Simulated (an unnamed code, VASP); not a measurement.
# P: VASP beside the unnamed code

INCAR

```
  PREC = Accurate
  ENCUT = 520
  EDIFF = 1E-7
  ISMEAR = 0
  SIGMA = 0.15
  LREAL = F
  LASPH = T
  NELM = 80
  ALGO = Normal
  ISIF = 2
  LWAVE = F
  LCHARG = F
  GGA = PS
  IVDW = 12
  NBANDS = 8
```

The input KPOINTS:

```
Automatic mesh
0
Gamma
  12 12 12
```

Contents of POSCAR:

```
P
1.0
    4.1447177117      0.0000000000      0.0000000000
    0.0000000000      4.1447177117      0.0000000000
    0.0000000000      0.0000000000      4.5093400000
P
1
Direct
    0.0000000000      0.0000000000      0.0000000000
```

Input for the unnamed code:

```yaml
crystal:
  lattice:
    - [4.1447177117, 0.0, 0.0]
    - [0.0, 4.1447177117, 0.0]
    - [0.0, 0.0, 4.50934]
  atoms:
    - { symbol: P, position: [0.0, 0.0, 0.0] }
basis:
  ecutwfc: 420
kpoints:
  mp_grid: { grid: [12, 12, 12] }
hamiltonian:
  xc: pbesol
  dispersion: d3bj
scf:
  occupations: { method: gaussian, width: 0.15 }
output:
  forces: true
  stress: true
  eigenvalues: true
```

Change from the starting cell: strain -0.030 along x and y, +0.030 along z, atoms carried along.

Alike in both runs: task single point; functional PBEsol; dispersion D3(BJ); k mesh 12 × 12 × 12; occupations gaussian, width 0.15 eV; no spin polarisation.

|  | VASP | unnamed code |
| --- | --- | --- |
| version | VASP 6.6.1 | unnamed code |
| potentials or method | VASP PAW PBE potentials, release 64 (P) | scalar-relativistic, plane waves, PAW |
| plane-wave cutoff (eV) | 520 | 420 |
| valence electrons in the cell | 5 | 5 |

```tsv
	VASP	unnamed code	unnamed code less VASP
gap on the k mesh at the Fermi level (eV)	none	none	-
pressure (GPa)	-4.4	-4.3	+0.01
traceless stress, the component that is largest in VASP (GPa)	1.01	1.01	+0.001
```

VASP's potentials were made for PBE, not for PBEsol. A gap of «none» marks a metal or a gap that the smearing closes.

Time and hardware:

|  | VASP | unnamed code |
| --- | --- | --- |
| wall time | not given | 5 s |
| run on | 1 core | 1 thread |
| processor | Intel Xeon 6975P-C (Granite Rapids) | Arm Neoverse V2 |
| launch command | `mpirun -np 1 vasp_std > vasp.out` | `dft run input.yaml --threads 1 --pin off --max-ram 2560MiB --backend cpu --events-out ev --progress --plain --runs-dir out` |

Each run was timed once on a host shared with other jobs, which can slow it. A run may also have computed things that aren't shown. The unnamed code was a development build.
